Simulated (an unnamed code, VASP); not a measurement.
Mo3Rh: VASP beside the unnamed code

INCAR

```
PREC = Accurate
ENCUT = 600
EDIFF = 1E-6
ISMEAR = 0
SIGMA = 0.1
LREAL = F
LASPH = T
NELM = 100
ALGO = Fast
ISIF = 3
LWAVE = F
LCHARG = F
GGA = PE
IBRION = 2
NSW = 90
EDIFFG = -0.04
```

KPOINTS

```
Automatic mesh
0
Gamma
  4 4 4
```

The input POSCAR:

```
Mo3Rh
1.0
    4.4821661900      0.0000000000      0.0000000000
    0.0000000000      4.4821661900      0.0000000000
    0.0000000000      0.0000000000      4.4821661900
Mo Rh
3 1
Direct
    0.0000000000      0.5000000000      0.5000000000
    0.5000000000      0.0000000000      0.5000000000
    0.5000000000      0.5000000000      0.0000000000
    0.0000000000      0.0000000000      0.0000000000
```

Input for the unnamed code:

```yaml
crystal:
  lattice:
    - [4.48216619, 0.0, 0.0]
    - [0.0, 4.48216619, 0.0]
    - [0.0, 0.0, 4.48216619]
  atoms:
    - { symbol: Mo, position: [0.0, 0.5, 0.5] }
    - { symbol: Mo, position: [0.5, 0.0, 0.5] }
    - { symbol: Mo, position: [0.5, 0.5, 0.0] }
    - { symbol: Rh, position: [0.0, 0.0, 0.0] }
basis:
  ecutwfc: 420
kpoints:
  mp_grid: { grid: [4, 4, 4] }
hamiltonian:
  xc: pbe
scf:
  occupations: { method: gaussian, width: 0.1 }
  lower_state_search: "off"
output:
  forces: true
  stress: true
  eigenvalues: true
relax:
  adjacent_minimum: "off"
  f_tol: 0.04
  max_steps: 70
  cell: { stress_tol: 0.4 }
```

Change from the starting cell: species swapped into the CsRb3 type (Pm-3m, No. 221).

Alike in both runs: task relaxation of cell and atoms; functional PBE; k mesh 4 × 4 × 4; occupations gaussian, width 0.1 eV; no spin polarisation.

```csv
,VASP,unnamed code
version,VASP 6.6.1,unnamed code
potentials or method,"VASP PAW PBE potentials, release 64 (Mo_sv, Rh_pv), cutoff 600 eV","scalar-relativistic, plane waves, PAW"
valence electrons in the cell,57,59
```

VASP gave:

| Item | Value |
| --- | --- |
| gap on the k mesh at the Fermi level, each at its own relaxed structure (eV) | none |
| relaxed volume (Å³/atom) | 15.42 |
| relaxed cell length with the largest relative difference (Å) | 3.951 |

**Question.** Estimate the unnamed code's values.

**Answer.** gap on the k mesh at the Fermi level, each at its own relaxed structure (eV): none; relaxed volume (Å³/atom): 15.39; relaxed cell length with the largest relative difference (Å): 3.948.

A gap of «none» marks a metal or a gap that the smearing closes. VASP's potentials hold 57 valence electrons a cell and the unnamed code's 59, so a difference there can come from the potentials and not from the codes.

Noted on VASP's run: the volume moved by over 15 %.

Cost of the runs:

- unnamed code: 11 s of wall time on 1 thread of an Arm Neoverse V1, started by `dft run input.yaml --threads 1 --pin off --max-ram 2048MiB --backend cpu --events-out ev --progress --plain --runs-dir out`.

Each run was timed once on a host shared with other jobs, which can slow it. The unnamed code's time covers its whole relaxation, of 6 steps. The unnamed code was a development build. These times show the scale of the cost.
